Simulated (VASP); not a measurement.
# BaTiO3 (R3m) in VASP: notebook

Runs on BaTiO3. Level: r2SCAN+U. Tasks: single point.

Program: VASP 6.6.1. These are calculated values, not measurements. Logs are shortened: lines on timing, memory, paths and dates and some standing lists are left out, and cuts for length are marked.

### 1 The cell of the first run

Symmetry: R3m, No. 160, trigonal system. Conventional cell: a = 5.655 Å, b = 5.655 Å, c = 6.955 Å, α = 90.00°, β = 90.00°, γ = 120.00°. Ba (site symmetry 3m) has 12 O at 2.79 to 2.89 Å and 8 Ti at 3.37 to 3.59 Å within 3.7 Å. Within 2.5 Å of Ti (site symmetry 3m) lie 6 O at 1.87 to 2.14 Å. O (site symmetry m) has 2 Ti at 1.87 to 2.14 Å within 2.5 Å.

### 2 Single point, r2SCAN+U

Contents of POSCAR:

```
BaTiO3
1.0
    2.8273666100      1.6323808700      2.3183934900
   -2.8273666100      1.6323808700      2.3183934900
    0.0000000000     -3.2647617400      2.3183934900
Ba Ti O
1 1 3
Direct
    0.0000000000      0.0000000000      0.0000000000
    0.4845000003      0.4845000003      0.4845000003
    0.5086000008      0.5086000008      0.0175000010
    0.0175000007      0.5086000000      0.5086000018
    0.5086000000      0.0175000007      0.5086000018
```

Contents of INCAR.step1:

```
PREC = Accurate
ENCUT = 520
ISMEAR = 0
SIGMA = 0.01
LREAL = False
LASPH = True
NELM = 150
LMAXMIX = 4
LDAU = True
LDAUTYPE = 2
LDAUL = -1 2 -1
LDAUU = 0 1 0
LDAUJ = 0 0 0
NBANDS = 28
GGA = PE
ALGO = Normal
EDIFF = 1E-4
LWAVE = True
LCHARG = False
```

Contents of INCAR.step2:

```
PREC = Accurate
ENCUT = 520
EDIFF = 1E-6
ISMEAR = 0
SIGMA = 0.01
LREAL = False
LASPH = True
NELM = 150
ALGO = Normal
ISIF = 2
LWAVE = False
LCHARG = False
LMAXMIX = 4
LDAU = True
LDAUTYPE = 2
LDAUL = -1 2 -1
LDAUU = 0 1 0
LDAUJ = 0 0 0
LDAUPRINT = 1
METAGGA = R2SCAN
LMIXTAU = True
NBANDS = 28
ISTART = 1
```

Contents of KPOINTS:

```
Automatic mesh
0
Gamma
  6 6 6
```

Potentials or basis: VASP PAW PBE potentials, release 64 (Ba_sv, Ti_sv, O).

Run with:

```bash
$ cat potpaw_PBE.64/Ba_sv/POTCAR potpaw_PBE.64/Ti_sv/POTCAR potpaw_PBE.64/O/POTCAR > POTCAR
$ cp INCAR.step1 INCAR
$ mpirun -np 1 vasp_std > vasp.out
$ cp INCAR.step2 INCAR
$ mpirun -np 1 vasp_std > vasp.out
```

OUTCAR:

```text
PREC = Accurate
   ENCUT = 520
   EDIFF = 1E-6
   ISMEAR = 0
   LREAL = False
   LASPH = True
   NELM = 150
   ISIF = 2
   METAGGA = R2SCAN
   ISTART = 1

 ion  position               nearest neighbor table
   1  0.000  0.000  0.000-   3 2.79   4 2.79   5 2.79   4 2.83   5 2.83   3 2.83   3 2.83   5 2.83
                             4 2.83   3 2.89   4 2.89   5 2.89   2 3.37   2 3.43   2 3.43   2 3.43
   2  0.485  0.485  0.485-   3 1.87   4 1.87   5 1.87   3 2.14   4 2.14   5 2.14   1 3.37   1 3.43
                             1 3.43   1 3.43   1 3.50   1 3.50   1 3.50   1 3.59
   3  0.509  0.509  0.018-   2 1.87   2 2.14   1 2.79   1 2.83   1 2.83   1 2.89
   4  0.018  0.509  0.509-   2 1.87   2 2.14   1 2.79   1 2.83   1 2.83   1 2.89
   5  0.509  0.018  0.509-   2 1.87   2 2.14   1 2.79   1 2.83   1 2.83   1 2.89

  LATTYP: Found a trigonal (rhomboedric) cell.
 ALAT       =     4.0041999983
 COS(alpha) =     0.0028448809

  Lattice vectors:

 A1 = (   2.8273666100,   1.6323808700,   2.3183934900)
 A2 = (  -2.8273666100,   1.6323808700,   2.3183934900)
 A3 = (   0.0000000000,  -3.2647617400,   2.3183934900)

Analysis of symmetry for initial positions (statically):
=====================================================================
 Subroutine PRICEL returns:
 Original cell was already a primitive cell.

 Routine SETGRP: Setting up the symmetry group for a
 trigonal (rhombohedral) supercell.

 Subroutine GETGRP returns: Found  6 space group operations
 (whereof  6 operations were pure point group operations)
 out of a pool of 12 trial point group operations.

The static configuration has the point symmetry C_3v.

Analysis of symmetry for dynamics (positions and initial velocities):
=====================================================================
 Subroutine PRICEL returns:
 Original cell was already a primitive cell.

 Routine SETGRP: Setting up the symmetry group for a
 trigonal (rhombohedral) supercell.

 Subroutine GETGRP returns: Found  6 space group operations
 (whereof  6 operations were pure point group operations)
 out of a pool of 12 trial point group operations.

The dynamic configuration has the point symmetry C_3v.

 Subroutine INISYM returns: Found  6 space group operations
 (whereof  6 operations are pure point group operations),
 and found     1 'primitive' translations

----------------------------------------------------------------------------------------

                                     Primitive cell

  volume of cell :      64.2010

  direct lattice vectors                    reciprocal lattice vectors
     2.827366610  1.632380870  2.318393490     0.176843002  0.102100355  0.143777721
    -2.827366610  1.632380870  2.318393490    -0.176843002  0.102100355  0.143777721
     0.000000000 -3.264761740  2.318393490     0.000000000 -0.204200710  0.143777721

  length of vectors
     4.004199998  4.004199998  4.004199994     0.249739791  0.249739791  0.249739791

  position of ions in fractional coordinates (direct lattice)
     0.000000000  0.000000000  0.000000000
     0.484500000  0.484500000  0.484500000
     0.508600001  0.508600001  0.017500001
     0.017500001  0.508600000  0.508600002
     0.508600000  0.017500001  0.508600002

  ion indices of the primitive-cell ions
   primitive index   ion index
                 1           1
                 2           2
                 3           3
                 4           4
                 5           5

----------------------------------------------------------------------------------------
[... 54 lines left out ...]
   total plane-waves  NPLWV =  27000
   dimension x,y,z NGX =    30 NGY =   30 NGZ =   30
   dimension x,y,z NGXF=    60 NGYF=   60 NGZF=   60
   ions per type =               1   1   3
   NGX,Y,Z   is equivalent  to a cutoff of  12.46, 12.46, 12.46 a.u.
   NGXF,Y,Z  is equivalent  to a cutoff of  24.91, 24.91, 24.91 a.u.
 SYSTEM =  unknown system
   PREC   = accura    normal or accurate (medium, high low for compatibility)
   ISTART =      1    job   : 0-new  1-cont  2-samecut
   ICHARG =      0    charge: 1-file 2-atom 10-const
   ISPIN  =      1    spin polarized calculation?
   LNONCOLLINEAR =      F non collinear calculations
   LSORBIT =      F    spin-orbit coupling
   LASPH  =      T    aspherical Exc in radial PAW
   ENCUT  =  520.0 eV  38.22 Ry    6.18 a.u.   7.45  7.45  7.45*2*pi/ulx,y,z
   NELM   =    150;   NELMIN=  2; NELMDL=  0     # of ELM steps
   EDIFF  = 0.1E-05   stopping-criterion for ELM
   LREAL  =      F    real-space projection
   EDIFFG = 0.1E-04   stopping-criterion for IOM
   NSW    =      0    number of steps for IOM
   IBRION =     -1    ionic relax: 0-MD 1-quasi-New 2-CG
   NFREE  =      0    steps in history (QN), initial steepest desc. (CG)
   ISIF   =      2    stress and relaxation
   ISYM   =      2    0-nonsym 1-usesym 2-fastsym
   POTIM  = 0.5000    time-step for ionic-motion
   TEBEG  =    0.0;   TEEND  =   0.0 temperature during run
   PSTRESS=    0.0 pullay stress
   NELECT =      40.0000    total number of electrons
   NUPDOWN=      -1.0000    fix difference up-down
   EMIN   =  10.00;   EMAX   =-10.00  energy-range for DOS
   EFERMI =   0.00;   METHOD = LEGACY
   ISMEAR =     0;   SIGMA  =   0.01  broadening in eV -4-tet -1-fermi 0-gaus
   EFERMI_NEDOS =   21; number of points for ismear=-14 and -15
   IALGO  =     38    algorithm
   IMIX   =      4    mixing-type and parameters
     AMIX     =   0.40;   BMIX     =  1.00
     AMIX_MAG =   1.60;   BMIX_MAG =  1.00
  volume/ion in A,a.u.               =      12.84        86.65
  Fermi-wavevector in a.u.,A,eV,Ry     =   1.398237  2.642285 26.600301  1.955067
  Thomas-Fermi vector in A             =   2.521415
   LORBIT       =      0    0 simple, 1 ext, 2 COOP (PROOUT), +10 PAW based schemes
 LDA+U is selected, type is set to LDAUTYPE =  2
   angular momentum for each species LDAUL =    -1    2   -1
   U (eV)           for each species LDAUU =   0.0  1.0  0.0
   J (eV)           for each species LDAUJ =   0.0  0.0  0.0
   METAGGA = R2SCAN    functional components
   LHFCALC =     F    Hartree Fock is set to
   AEXX    =    0.0000 exact exchange contribution
   IVDW    =     0    specifies the selected vdW correction
   LEPSILON=     F    determine dielectric tensor
   LRPA    =     F    only Hartree local field effects (RPA)
 non-spin polarized calculation
 Gauss-broadening in eV      SIGMA  =   0.01
  energy-cutoff  :      520.00
  volume of cell :       64.20
 maximum number of plane-waves:      1750
 NGX is ok and might be reduce to    30

atom =   2  type =  2  l = 2

 onsite density matrix

spin component  1

  0.1710 -0.0000 -0.0000  0.0646  0.0000
 -0.0000  0.1996 -0.0000  0.0000  0.0646
 -0.0000 -0.0000  0.1182 -0.0000 -0.0000
  0.0646  0.0000 -0.0000  0.1996  0.0000
  0.0000  0.0646 -0.0000  0.0000  0.1710

spin component  2

  0.1710 -0.0000 -0.0000  0.0646  0.0000
 -0.0000  0.1996 -0.0000  0.0000  0.0646
 -0.0000 -0.0000  0.1182 -0.0000 -0.0000
  0.0646  0.0000 -0.0000  0.1996  0.0000
  0.0000  0.0646 -0.0000  0.0000  0.1710

 occupancies and eigenvectors

  o =  0.1182  v =  0.0000  0.0000 -1.0000  0.0000 -0.0000  0.0000  0.0000  0.0000  0.0000  0.0000      0.0000  0.0000  0.0000  0.0000  0.0000  0.0000  0.0000  0.0000  0.0000  0.0000
  o =  0.1182  v =  0.0000  0.0000  0.0000  0.0000  0.0000  0.0000  0.0000 -1.0000  0.0000 -0.0000      0.0000  0.0000  0.0000  0.0000  0.0000  0.0000  0.0000  0.0000  0.0000  0.0000
  o =  0.1191  v =  0.0000 -0.6261 -0.0000 -0.0000  0.7797  0.0000  0.0000  0.0000  0.0000  0.0000      0.0000  0.0000  0.0000  0.0000  0.0000  0.0000  0.0000  0.0000  0.0000  0.0000
  o =  0.1191  v =  0.0000  0.0000  0.0000  0.0000  0.0000  0.0000 -0.6261 -0.0000 -0.0000  0.7797      0.0000  0.0000  0.0000  0.0000  0.0000  0.0000  0.0000  0.0000  0.0000  0.0000
  o =  0.1191  v =  0.0000  0.0000  0.0000  0.0000  0.0000 -0.7797  0.0000 -0.0000  0.6261  0.0000      0.0000  0.0000  0.0000  0.0000  0.0000  0.0000  0.0000  0.0000  0.0000  0.0000
  o =  0.1191  v = -0.7797  0.0000 -0.0000  0.6261  0.0000  0.0000  0.0000  0.0000  0.0000  0.0000      0.0000  0.0000  0.0000  0.0000  0.0000  0.0000  0.0000  0.0000  0.0000  0.0000
  o =  0.2514  v =  0.0000  0.0000  0.0000  0.0000  0.0000  0.0000 -0.7797  0.0000  0.0000 -0.6261      0.0000  0.0000  0.0000  0.0000  0.0000  0.0000  0.0000  0.0000  0.0000  0.0000
  o =  0.2514  v =  0.0000 -0.7797  0.0000  0.0000 -0.6261  0.0000  0.0000  0.0000  0.0000  0.0000      0.0000  0.0000  0.0000  0.0000  0.0000  0.0000  0.0000  0.0000  0.0000  0.0000
  o =  0.2514  v =  0.6261  0.0000 -0.0000  0.7797  0.0000  0.0000  0.0000  0.0000  0.0000  0.0000      0.0000  0.0000  0.0000  0.0000  0.0000  0.0000  0.0000  0.0000  0.0000  0.0000
  o =  0.2514  v =  0.0000  0.0000  0.0000  0.0000  0.0000  0.6261  0.0000 -0.0000  0.7797  0.0000      0.0000  0.0000  0.0000  0.0000  0.0000  0.0000  0.0000  0.0000  0.0000  0.0000

 number of electron      39.9999999 magnetization

 Free energy of the ion-electron system (eV)
  ---------------------------------------------------
  ext. energy  EPLUGINS =         0.00000000
  ---------------------------------------------------
  free energy    TOTEN  =       -73.55630871 eV

  energy without entropy =      -73.55630871  energy(sigma->0) =      -73.55630871

 E-fermi :   3.6057     XC(G=0): -11.8949

 val. band max:        3.4937555429   @ k =   0.5000   0.5000   0.5000
 cond. band min:       6.3794902891   @ k =   0.0000   0.0000   0.0000
 fundamental gap:      2.8857347461
 Fermi energy:         3.6057068840

 k-point     1 :       0.0000    0.0000    0.0000
  band No.  band energies     occupation
      1     -55.2722      2.00000
      2     -30.4621      2.00000
      3     -30.4621      2.00000
      4     -30.4611      2.00000
      5     -21.9721      2.00000
      6     -14.3131      2.00000
[... 733 lines left out ...]
     27      12.3052      0.00000
     28      12.8255      0.00000

 [... further k-points ...]
[... 5 lines left out ...]
  --------------------------------------------------------------------------------------
  -------------------------------------------------------------------------------------
  Total        1.9725369      1.9725369      1.8394090     -0.0000000     -0.0000000      0.0000000
  in kB       49.2259045     49.2259043     45.9036119     -0.0000000     -0.0000000      0.0000000
  external PRESSURE =      48.1184736 kB  Pullay stress =       0.0000000 kB

 VOLUME and BASIS-vectors are now :
 -----------------------------------------------------------------------------
  energy-cutoff  :      520.00
  volume of cell :       64.20
      direct lattice vectors                 reciprocal lattice vectors
     2.827366610  1.632380870  2.318393490     0.176843002  0.102100355  0.143777721
    -2.827366610  1.632380870  2.318393490    -0.176843002  0.102100355  0.143777721
     0.000000000 -3.264761740  2.318393490     0.000000000 -0.204200710  0.143777721

 POSITION                                       TOTAL-FORCE (eV/Angst)
 -----------------------------------------------------------------------------------
      0.00000      0.00000      0.00000         0.000000      0.000000     -0.124473
      0.00000      0.00000      3.36978         0.000000      0.000000      0.538349
      0.00000      1.60332      2.39884         0.000000      0.239340     -0.137959
     -1.38852     -0.80166      2.39884        -0.207275     -0.119670     -0.137959
      1.38852     -0.80166      2.39884         0.207275     -0.119670     -0.137959
 -----------------------------------------------------------------------------------
    total drift:                                0.000000      0.000012     -0.003775

  FREE ENERGIE OF THE ION-ELECTRON SYSTEM (eV)
  ---------------------------------------------------
  free  energy   TOTEN  =       -73.5563087144 eV

  energy  without entropy=      -73.5563087144  energy(sigma->0) =      -73.55630871
```

Wall time 1.7 min (1 thread of Intel Xeon 6975P-C (Granite Rapids), shared host); peak memory 0.21 GiB.

What came out:

```
Free energy            : -73.5563 eV
Pressure               : 4.8 GPa
Largest force          : 0.538 eV/Å
Band gap on the k mesh : 2.89 eV (least direct gap 3.30 eV)
```

Forces in eV/Å, atoms in the order of the input:
```
Ba   0.000  0.000 -0.124
Ti   0.000  0.000  0.538
O    0.000  0.239 -0.138
O   -0.207 -0.120 -0.138
O    0.207 -0.120 -0.138
```

Stress tensor (GPa, compression positive):
```
4.92 0.00 0.00
0.00 4.92 0.00
0.00 0.00 4.59
```

Levels at points of the mesh, in eV from the valence-band top:
```
           k point  band 18  band 19  band 20  band 21  band 22  band 23
(0.00, 0.00, 0.00)    -0.51    -0.41    -0.41     2.89     2.89     3.01
(0.50, 0.00, 0.00)    -1.62    -0.98    -0.88     3.06     4.28     4.38
(0.50, 0.50, 0.00)    -0.91    -0.87    -0.09     4.36     4.36     4.72
(0.50, 0.50, 0.50)    -0.02    -0.02     0.00     4.84     5.00     5.00
```

Eigenvalues of the final occupation matrices:
```
    site  spin  trace               eigenvalues
site 2 d     1   0.86  0.12 0.12 0.12 0.25 0.25
site 2 d     2   0.86  0.12 0.12 0.12 0.25 0.25
```

Caveat: the cell stands under pressure; the PAW data sets were made with another functional, which shifts forces and pressure a little; spin-orbit coupling is left out, which moves the levels of the heavy elements. A k mesh can miss the band edges.

### 3 Single point, r2SCAN+U

POSCAR is that of step 2.

Contents of INCAR.step1:

```
PREC     = Accurate       # precision mode
ENCUT    = 520            # plane-wave cutoff, eV
ISMEAR   = 0              # smearing method
SIGMA    = 0.01           # smearing width, eV
LREAL    = F              # projectors in reciprocal space
LASPH    = T              # aspherical terms in the spheres
NELM     = 150            # most SCF steps
LMAXMIX  = 4              # l up to which the mixer works
LDAU     = T              # DFT+U
LDAUTYPE = 2            
LDAUL    = -1 2 -1        # shell
LDAUU    = 0 3 0          # U, eV
LDAUJ    = 0 0 0        
NBANDS   = 28             # bands
GGA      = PE             # functional
ALGO     = Normal         # electronic algorithm
EDIFF    = 1E-4           # SCF threshold, eV
LWAVE    = T              # write WAVECAR
LCHARG   = F              # write CHGCAR
```

Contents of INCAR.step2:

```
PREC     = Accurate       # precision mode
ENCUT    = 520            # plane-wave cutoff, eV
EDIFF    = 1E-6           # SCF threshold, eV
ISMEAR   = 0              # smearing method
SIGMA    = 0.01           # smearing width, eV
LREAL    = F              # projectors in reciprocal space
LASPH    = T              # aspherical terms in the spheres
NELM     = 150            # most SCF steps
ALGO     = Normal         # electronic algorithm
ISIF     = 2              # what is computed and relaxed
LWAVE    = F              # write WAVECAR
LCHARG   = F              # write CHGCAR
LMAXMIX  = 4              # l up to which the mixer works
LDAU     = T              # DFT+U
LDAUTYPE = 2            
LDAUL    = -1 2 -1        # shell
LDAUU    = 0 3 0          # U, eV
LDAUJ    = 0 0 0        
LDAUPRINT= 1            
METAGGA  = R2SCAN         # meta-GGA
LMIXTAU  = T            
NBANDS   = 28             # bands
ISTART   = 1
```

KPOINTS is that of step 2.

Potentials or basis: VASP PAW PBE potentials, release 64 (Ba_sv, Ti_sv, O).

Run with:

```bash
$ cat potpaw_PBE.64/Ba_sv/POTCAR potpaw_PBE.64/Ti_sv/POTCAR potpaw_PBE.64/O/POTCAR > POTCAR
$ cp INCAR.step1 INCAR
$ mpirun -np 1 vasp_std > vasp.out
$ cp INCAR.step2 INCAR
$ mpirun -np 1 vasp_std > vasp.out
```

Run time: 97 s. Hardware: 1 thread of Intel Xeon 6975P-C (Granite Rapids), shared host; peak memory 0.21 GiB.

The run converged. Its results:

- Free energy: -72.2022 eV
- Pressure: 6.6 GPa
- Largest force: 1.093 eV/Å
- Band gap on the k mesh: 3.12 eV (least direct gap 3.54 eV)

Forces on the atoms (eV/Å):
```
Ba   0.000  0.000 -0.135
Ti   0.000  0.000  1.093
O    0.000  0.487 -0.319
O   -0.422 -0.244 -0.319
O    0.422 -0.244 -0.319
```

Stress tensor (GPa, compression positive):
```
6.84 0.00 0.00
0.00 6.84 0.00
0.00 0.00 6.20
```

Levels at points of the mesh, in eV from the valence-band top:
```tsv
k point	band 16	band 17	band 18	band 19	band 20	band 21	band 22	band 23	band 24	band 25
(0.00, 0.00, 0.00)	-1.32	-1.11	-0.49	-0.41	-0.41	3.12	3.12	3.23	4.82	4.82
(0.50, 0.00, 0.00)	-2.08	-1.65	-1.60	-0.99	-0.91	3.31	4.52	4.62	4.79	6.54
(0.50, 0.50, 0.00)	-2.65	-1.78	-0.92	-0.87	-0.09	4.60	4.61	4.98	5.42	8.27
(0.50, 0.50, 0.50)	-2.34	-2.30	-0.02	-0.02	0.00	5.09	5.25	5.25	7.22	7.22
```

Eigenvalues of the final occupation matrices:
| site | spin | trace | eigenvalues |
| --- | --- | --- | --- |
| site 2 d | 1 | 0.82 | 0.11 0.11 0.11 0.25 0.25 |
| site 2 d | 2 | 0.82 | 0.11 0.11 0.11 0.25 0.25 |

Caveat: the cell stands under pressure; the PAW data sets were made with another functional, which shifts forces and pressure a little; spin-orbit coupling is left out, which moves the levels of the heavy elements. A k mesh can miss the band edges.
